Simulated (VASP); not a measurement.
# Na3Ti2O (P4/mmm) in VASP: single point with PBE

Aim: the single point of Na3Ti2O with PBE.

Everything below comes from runs of VASP 6.6.1. Logs are shortened: lines on timing, memory, paths and dates and some standing lists are left out, and cuts for length are marked.

## 1. The cell of the first run

The structure is tetragonal, space group P4/mmm (No. 123). The conventional cell has a = 4.597 Å, b = 4.597 Å, c = 5.121 Å, α = 90.00°, β = 90.00°, γ = 90.00°. Na (site symmetry 4/mmm) has 2 Na at 2.56 Å and 4 O at 3.25 Å and 8 Ti at 3.44 Å within 3.5 Å. Na (site symmetry 4/mmm) has 4 Ti at 2.30 Å and 2 O at 2.56 Å within 3.0 Å. Na (site symmetry 4/mmm) has 4 Ti at 2.30 Å and 2 Na at 2.56 Å within 3.0 Å. Ti (site symmetry mmm) has 4 Na at 2.30 Å within 3.0 Å. O (site symmetry 4/mmm) has 6 Na at 2.56 to 3.25 Å and 8 Ti at 3.44 Å within 3.5 Å.

The cell was generated, and may not be a known phase.

## 2. Single point, PBE, collinear spin

Input file INCAR:

```
  PREC = Accurate
  ENCUT = 520
  EDIFF = 1E-6
  ISMEAR = 0
  SIGMA = 0.1
  LREAL = False
  LASPH = True
  NELM = 150
  ALGO = Normal
  ISIF = 2
  LWAVE = False
  LCHARG = False
  ISPIN = 2
  MAGMOM = 0 0 0 1 1 0
  LORBIT = 11
  LMAXMIX = 4
  GGA = PE
  NBANDS = 38
```

Input file KPOINTS:

```
Automatic mesh
0
Gamma
  4 4 4
```

Input file POSCAR:

```
Na3Ti2O
1.0
    4.5967980600      0.0000000000      0.0000000000
    0.0000000000      4.5967980600      0.0000000000
    0.0000000000      0.0000000000      5.1211780900
Na Ti O
3 2 1
Direct
    0.5000000000      0.5000000000      0.0000000000
    0.0000000000      0.0000000000      0.5000000000
    0.5000000000      0.5000000000      0.5000000000
    0.5000000000      0.0000000000      0.5000000000
    0.0000000000      0.5000000000      0.5000000000
    0.0000000000      0.0000000000      0.0000000000
```

Potentials or basis: VASP PAW PBE potentials, release 64 (Na_pv, Ti_sv, O).

Launch:

```sh
$ cat potpaw_PBE.64/Na_pv/POTCAR potpaw_PBE.64/Ti_sv/POTCAR potpaw_PBE.64/O/POTCAR > POTCAR
$ mpirun -np 1 vasp_std > vasp.out
```

OUTCAR:

```text
PREC = Accurate
   ENCUT = 520
   EDIFF = 1E-6
   ISMEAR = 0
   LREAL = False
   LASPH = True
   NELM = 150
   ISIF = 2
   ISPIN = 2
   LORBIT = 11
   GGA = PE

 ion  position               nearest neighbor table
   1  0.500  0.500  0.000-   3 2.56   3 2.56
   2  0.000  0.000  0.500-   4 2.30   5 2.30   5 2.30   4 2.30
   3  0.500  0.500  0.500-   4 2.30   5 2.30   4 2.30   5 2.30   1 2.56   1 2.56
   4  0.500  0.000  0.500-   2 2.30   3 2.30   3 2.30   2 2.30
   5  0.000  0.500  0.500-   2 2.30   3 2.30   2 2.30   3 2.30
   6  0.000  0.000  0.000-

  LATTYP: Found a simple tetragonal cell.
 ALAT       =     4.5967980600
 C/A-ratio  =     1.1140750634

  Lattice vectors:

 A1 = (   4.5967980600,   0.0000000000,   0.0000000000)
 A2 = (   0.0000000000,   4.5967980600,   0.0000000000)
 A3 = (   0.0000000000,   0.0000000000,   5.1211780900)

Analysis of symmetry for initial positions (statically):
=====================================================================
 Subroutine PRICEL returns:
 Original cell was already a primitive cell.

 Routine SETGRP: Setting up the symmetry group for a
 simple tetragonal supercell.

 Subroutine GETGRP returns: Found 16 space group operations
 (whereof 16 operations were pure point group operations)
 out of a pool of 16 trial point group operations.

The static configuration has the point symmetry D_4h.

Analysis of symmetry for dynamics (positions and initial velocities):
=====================================================================
 Subroutine PRICEL returns:
 Original cell was already a primitive cell.

 Routine SETGRP: Setting up the symmetry group for a
 simple tetragonal supercell.

 Subroutine GETGRP returns: Found 16 space group operations
 (whereof 16 operations were pure point group operations)
 out of a pool of 16 trial point group operations.

The dynamic configuration has the point symmetry D_4h.

Analysis of structural, dynamic, and magnetic symmetry:
=====================================================================
 Subroutine PRICEL returns:
 Original cell was already a primitive cell.

 Routine SETGRP: Setting up the symmetry group for a
 simple tetragonal supercell.

 Subroutine GETGRP returns: Found 16 space group operations
 (whereof 16 operations were pure point group operations)
 out of a pool of 16 trial point group operations.

The overall configuration has the point symmetry D_4h.

 Subroutine INISYM returns: Found 16 space group operations
 (whereof 16 operations are pure point group operations),
 and found     1 'primitive' translations

----------------------------------------------------------------------------------------

                                     Primitive cell

  volume of cell :     108.2133

  direct lattice vectors                    reciprocal lattice vectors
     4.596798060  0.000000000  0.000000000     0.217542730  0.000000000  0.000000000
     0.000000000  4.596798060  0.000000000     0.000000000  0.217542730  0.000000000
     0.000000000  0.000000000  5.121178090     0.000000000  0.000000000  0.195267570

  length of vectors
     4.596798060  4.596798060  5.121178090     0.217542730  0.217542730  0.195267570

  position of ions in fractional coordinates (direct lattice)
     0.500000000  0.500000000  0.000000000
     0.000000000  0.000000000  0.500000000
     0.500000000  0.500000000  0.500000000
     0.500000000  0.000000000  0.500000000
     0.000000000  0.500000000  0.500000000
     0.000000000  0.000000000  0.000000000

  ion indices of the primitive-cell ions
   primitive index   ion index
                 1           1
                 2           2
                 3           3
                 4           4
                 5           5
                 6           6

----------------------------------------------------------------------------------------

 KPOINTS: Automatic mesh

Automatic generation of k-mesh.
 Grid dimensions read from file:
[... 25 lines left out ...]
  0.250000  0.250000  0.000000      4.000000
  0.500000  0.250000  0.000000      4.000000
  0.500000  0.500000  0.000000      1.000000
[... 10 lines left out ...]
  0.500000  0.250000  0.500000      4.000000
  0.500000  0.500000  0.500000      1.000000
   k-points           NKPTS =     18   k-points in BZ     NKDIM =     18   number of bands    NBANDS=     38
   number of dos      NEDOS =    301   number of ions     NIONS =      6
   total plane-waves  NPLWV =  51840
   dimension x,y,z NGX =    36 NGY =   36 NGZ =   40
   dimension x,y,z NGXF=    72 NGYF=   72 NGZF=   80
   ions per type =               3   2   1
   NGX,Y,Z   is equivalent  to a cutoff of  13.02, 13.02, 12.98 a.u.
   NGXF,Y,Z  is equivalent  to a cutoff of  26.04, 26.04, 25.97 a.u.
 SYSTEM =  unknown system
   PREC   = accura    normal or accurate (medium, high low for compatibility)
   ISTART =      0    job   : 0-new  1-cont  2-samecut
   ICHARG =      2    charge: 1-file 2-atom 10-const
   ISPIN  =      2    spin polarized calculation?
   LNONCOLLINEAR =      F non collinear calculations
   LSORBIT =      F    spin-orbit coupling
   LASPH  =      T    aspherical Exc in radial PAW
   ENCUT  =  520.0 eV  38.22 Ry    6.18 a.u.   8.55  8.55  9.52*2*pi/ulx,y,z
   NELM   =    150;   NELMIN=  2; NELMDL= -5     # of ELM steps
   EDIFF  = 0.1E-05   stopping-criterion for ELM
   LREAL  =      F    real-space projection
   EDIFFG = 0.1E-04   stopping-criterion for IOM
   NSW    =      0    number of steps for IOM
   IBRION =     -1    ionic relax: 0-MD 1-quasi-New 2-CG
   NFREE  =      0    steps in history (QN), initial steepest desc. (CG)
   ISIF   =      2    stress and relaxation
   ISYM   =      2    0-nonsym 1-usesym 2-fastsym
   POTIM  = 0.5000    time-step for ionic-motion
   TEBEG  =    0.0;   TEEND  =   0.0 temperature during run
   PSTRESS=    0.0 pullay stress
   NELECT =      51.0000    total number of electrons
   NUPDOWN=      -1.0000    fix difference up-down
   EMIN   =  10.00;   EMAX   =-10.00  energy-range for DOS
   EFERMI =   0.00;   METHOD = LEGACY
   ISMEAR =     0;   SIGMA  =   0.10  broadening in eV -4-tet -1-fermi 0-gaus
   EFERMI_NEDOS =   21; number of points for ismear=-14 and -15
   IALGO  =     38    algorithm
   IMIX   =      4    mixing-type and parameters
     AMIX     =   0.40;   BMIX     =  1.00
     AMIX_MAG =   1.60;   BMIX_MAG =  1.00
  volume/ion in A,a.u.               =      18.04       121.71
  Fermi-wavevector in a.u.,A,eV,Ry     =   1.274006  2.407521 22.083481  1.623090
  Thomas-Fermi vector in A             =   2.406797
   LORBIT       =     11    0 simple, 1 ext, 2 COOP (PROOUT), +10 PAW based schemes
   GGA     = PE    functional components
   LHFCALC =     F    Hartree Fock is set to
   AEXX    =    0.0000 exact exchange contribution
   IVDW    =     0    specifies the selected vdW correction
   LEPSILON=     F    determine dielectric tensor
   LRPA    =     F    only Hartree local field effects (RPA)
 spin polarized calculation
 Gauss-broadening in eV      SIGMA  =   0.10
  energy-cutoff  :      520.00
  volume of cell :      108.21
 maximum number of plane-waves:      2937
 NGX is ok and might be reduce to    36

 number of electron      51.0000035 magnetization       2.8754824

 Free energy of the ion-electron system (eV)
  ---------------------------------------------------
  ext. energy  EPLUGINS =         0.00000000
  ---------------------------------------------------
  free energy    TOTEN  =       -12.52868550 eV

  energy without entropy =      -12.49608852  energy(sigma->0) =      -12.51238701

 E-fermi :   3.8065     XC(G=0):  -9.2602

 val. band max:        3.7934662891   @ k =   0.0000   0.0000   0.2500
 cond. band min:       3.8065389425   @ k =   0.5000   0.2500   0.5000
 fundamental gap:      0.0130726534
 Fermi energy:         3.8065224127

 spin component 1

 k-point     1 :       0.0000    0.0000    0.0000
  band No.  band energies     occupation
      1     -53.6963      1.00000
      2     -53.6775      1.00000
      3     -30.1890      1.00000
      4     -30.1638      1.00000
      5     -30.1638      1.00000
      6     -30.1595      1.00000
[... 709 lines left out ...]
     36       6.7707      0.00000
     37       6.7707      0.00000
 Fermi energy:         3.8065224127

 spin component 2

 k-point     1 :       0.0000    0.0000    0.0000
  band No.  band energies     occupation
      1     -52.7776      1.00000
      2     -52.7583      1.00000
      3     -29.2999      1.00000
      4     -29.2999      1.00000
      5     -29.1237      1.00000
      6     -29.0932      1.00000
[... 709 lines left out ...]
     36       7.3129      0.00000
     37       7.3129      0.00000
 [bands above 37 left out]

------------------------ aborting loop because EDIFF is reached ----------------------------------------

  FORCE on cell =-STRESS in cart. coord.  units (eV):
  Direction    XX          YY          ZZ          XY          YZ          ZX
  --------------------------------------------------------------------------------------
  -------------------------------------------------------------------------------------
  Total       19.2762691     19.2762691     -1.7493621      0.0000000     -0.0000000      0.0000000
  in kB      285.3992532    285.3992532    -25.9005840      0.0000000     -0.0000000      0.0000000
  external PRESSURE =     181.6326408 kB  Pullay stress =       0.0000000 kB

 VOLUME and BASIS-vectors are now :
 -----------------------------------------------------------------------------
  energy-cutoff  :      520.00
  volume of cell :      108.21
      direct lattice vectors                 reciprocal lattice vectors
     4.596798060  0.000000000  0.000000000     0.217542730  0.000000000  0.000000000
     0.000000000  4.596798060  0.000000000     0.000000000  0.217542730  0.000000000
     0.000000000  0.000000000  5.121178090     0.000000000  0.000000000  0.195267570

 POSITION                                       TOTAL-FORCE (eV/Angst)
 -----------------------------------------------------------------------------------
      2.29840      2.29840      0.00000         0.000000      0.000000      0.000000
      0.00000      0.00000      2.56059         0.000000      0.000000      0.000000
      2.29840      2.29840      2.56059         0.000000      0.000000      0.000000
      2.29840      0.00000      2.56059         0.000000      0.000000      0.000000
      0.00000      2.29840      2.56059         0.000000      0.000000      0.000000
      0.00000      0.00000      0.00000         0.000000      0.000000      0.000000
 -----------------------------------------------------------------------------------
    total drift:                                0.000000      0.000000      0.000000

  FREE ENERGIE OF THE ION-ELECTRON SYSTEM (eV)
  ---------------------------------------------------
  free  energy   TOTEN  =       -12.5286855019 eV

  energy  without entropy=      -12.4960885204  energy(sigma->0) =      -12.51238701

 total charge

# of ion       s       p       d       tot
------------------------------------------
    1        0.103   5.982   0.000   6.086
    2        0.217   6.057   0.000   6.274
    3        0.319   6.081   0.000   6.400
    4        2.223   6.018   2.144  10.385
    5        2.223   6.018   2.144  10.385
    6        1.597   3.130   0.000   4.727
--------------------------------------------------
tot          6.682  33.286   4.289  44.257

 magnetization (x)

# of ion       s       p       d       tot
------------------------------------------
    1       -0.002   0.009   0.000   0.007
    2        0.050   0.024   0.000   0.074
    3        0.025   0.015   0.000   0.040
    4        0.016   0.024   0.948   0.987
    5        0.016   0.024   0.948   0.987
    6        0.008  -0.045   0.000  -0.037
--------------------------------------------------
tot          0.112   0.051   1.895   2.058
```

It took 1.9 min on 1 thread of Intel Xeon 8481C, shared host; peak memory 0.31 GiB.

What came out:

* Free energy: -12.5287 eV
* Pressure: 18.2 GPa
* Net moment: 2.88 μB per cell
* Site moments: Na +0.01, +0.07, +0.04; Ti +0.99; O -0.04 μB
* Valence electrons inside the program's atomic spheres: Na 6.09, 6.27, 6.40; Ti 10.38; O 4.73

Levels at points of the mesh, in eV from the Fermi level:
Spin up:
```csv
k point,band 24,band 25,band 26,band 27,band 28,band 29,band 30,band 31
"(0.00, 0.00, 0.00)",-1.13,-0.81,-0.81,-0.47,0.35,0.57,0.57,0.74
"(0.50, 0.00, 0.00)",-0.77,-0.70,-0.46,-0.26,-0.20,-0.04,0.22,0.39
"(0.50, 0.50, 0.00)",-1.18,-0.89,0.19,0.33,0.33,0.72,0.74,0.83
"(0.00, 0.00, 0.50)",-0.99,-0.74,-0.33,-0.33,0.56,0.63,0.66,0.66
"(0.50, 0.00, 0.50)",-0.70,-0.47,-0.45,-0.35,-0.35,0.25,0.29,0.36
"(0.50, 0.50, 0.50)",-1.66,-0.78,-0.08,0.32,0.32,0.66,0.66,0.69
```
Spin down:
| k point | band 20 | band 21 | band 22 | band 23 | band 24 | band 25 | band 26 | band 27 | band 28 | band 29 |
| --- | --- | --- | --- | --- | --- | --- | --- | --- | --- | --- |
| (0.00, 0.00, 0.00) | -2.38 | -1.74 | -1.74 | -1.27 | -0.30 | 0.15 | 0.20 | 0.20 | 1.22 | 1.55 |
| (0.50, 0.00, 0.00) | -2.41 | -1.74 | -1.28 | -0.90 | -0.12 | 0.12 | 0.26 | 0.66 | 0.84 | 0.95 |
| (0.50, 0.50, 0.00) | -2.60 | -2.46 | -0.70 | -0.70 | -0.48 | -0.24 | 0.93 | 1.18 | 1.18 | 1.30 |
| (0.00, 0.00, 0.50) | -1.91 | -1.91 | -1.55 | -1.25 | -0.58 | 0.06 | 0.51 | 0.51 | 1.24 | 1.53 |
| (0.50, 0.00, 0.50) | -2.51 | -1.78 | -1.59 | -0.08 | -0.04 | 0.13 | 0.23 | 0.36 | 0.72 | 1.08 |
| (0.50, 0.50, 0.50) | -2.13 | -2.13 | -1.21 | -1.21 | -0.82 | 0.14 | 0.39 | 1.26 | 1.26 | 1.40 |

Caveat: the stress differs along the axes, from -3 to 29 GPa.
